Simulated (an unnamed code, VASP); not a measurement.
**SnSe: VASP beside the unnamed code**

The input POSCAR:

```
SnSe
1.0
    3.4010033113      0.0000000000      0.0000000000
   -1.7005016557      2.9453552659      0.0000000000
    0.0000000000      0.0000000000      6.1271195915
Sn Se
2 2
Direct
    0.0000000000      0.0000000000      0.0000000000
    0.0000000000      0.0000000000      0.5000000000
    0.3333333333      0.6666666667      0.2500000000
    0.6666666667      0.3333333333      0.7500000000
```

Contents of INCAR.step1:

```
ALGO = Normal
EDIFF = 1E-4
ENCUT = 600
GGA = PE
ISMEAR = 0
LASPH = T
LCHARG = F
LREAL = F
LWAVE = T
NELM = 60
PREC = Accurate
SIGMA = 0.1
```

INCAR.step2

```
ALGO = Normal
EDIFF = 1E-6
EDIFFG = -0.05
ENCUT = 600
IBRION = 2
ISIF = 3
ISMEAR = 0
ISTART = 1
LASPH = T
LCHARG = F
LMIXTAU = T
LREAL = F
LWAVE = F
METAGGA = R2SCAN
NELM = 60
NSW = 80
PREC = Accurate
SIGMA = 0.1
```

Contents of KPOINTS:

```
k-points
0
Gamma
  6 6 4
```

Input for the unnamed code:

```yaml
crystal:
  lattice:
    - [3.4010033113, 0.0, 0.0]
    - [-1.7005016557, 2.9453552659, 0.0]
    - [0.0, 0.0, 6.1271195915]
  atoms:
    - { symbol: Sn, position: [0.0, 0.0, 0.0] }
    - { symbol: Sn, position: [0.0, 0.0, 0.5] }
    - { symbol: Se, position: [0.3333333333, 0.6666666667, 0.25] }
    - { symbol: Se, position: [0.6666666667, 0.3333333333, 0.75] }
basis:
  ecutwfc: 500
kpoints:
  mp_grid: { grid: [6, 6, 4] }
hamiltonian:
  xc: r2scan
scf:
  occupations: { method: gaussian, width: 0.1 }
output:
  forces: true
  stress: true
  eigenvalues: true
relax:
  adjacent_minimum: "off"
  f_tol: 0.05
  max_steps: 60
  cell: { stress_tol: 0.5 }
```

Alike in both runs: task relaxation of cell and atoms; functional r2SCAN; k mesh 6 × 6 × 4; occupations gaussian, width 0.1 eV; no spin polarisation.

|  | VASP | unnamed code |
| --- | --- | --- |
| version | VASP 6.6.1 | unnamed code |
| potentials or method | VASP PAW PBE potentials, release 64 (Sn_d, Se), cutoff 600 eV | scalar-relativistic, plane waves, PAW |
| valence electrons in the cell | 40 | 60 |

The unnamed code gave:

* gap on the k mesh at the Fermi level, each at its own relaxed structure (eV): none
* relaxed volume (Å³/atom): 27.57
* relaxed length of the cell vector where the two differ most in proportion (Å): 7.482

Task: What did VASP give for the same quantities?

Result: gap on the k mesh at the Fermi level, each at its own relaxed structure (eV): none; relaxed volume (Å³/atom): 27.69; relaxed length of the cell vector where the two differ most in proportion (Å): 7.498.

VASP's potentials were made for PBE, not for r2SCAN. A gap of «none» marks a metal or a gap that the smearing closes. VASP's potentials hold 40 valence electrons a cell and the unnamed code's 60, so a difference there can come from the potentials and not from the codes.

Noted on VASP's run: the volume moved by over 15 %.

Time and hardware:

|  | VASP | unnamed code |
| --- | --- | --- |
| wall time | not given | 78 s |
| run on | 1 core | 1 thread |
| processor | Intel Xeon 6975P-C (Granite Rapids) | Arm Neoverse V1 |
| launch command | `mpirun -np 1 vasp_std > vasp.out` | `dft run input.yaml --threads 1 --pin off --max-ram 2560MiB --backend cpu --events-out ev --progress --plain --runs-dir out` |

Each run was timed once on a shared host, so it is rough. The unnamed code's time covers its whole relaxation, of 8 steps. The unnamed code was a development build. These times show the scale of the cost.
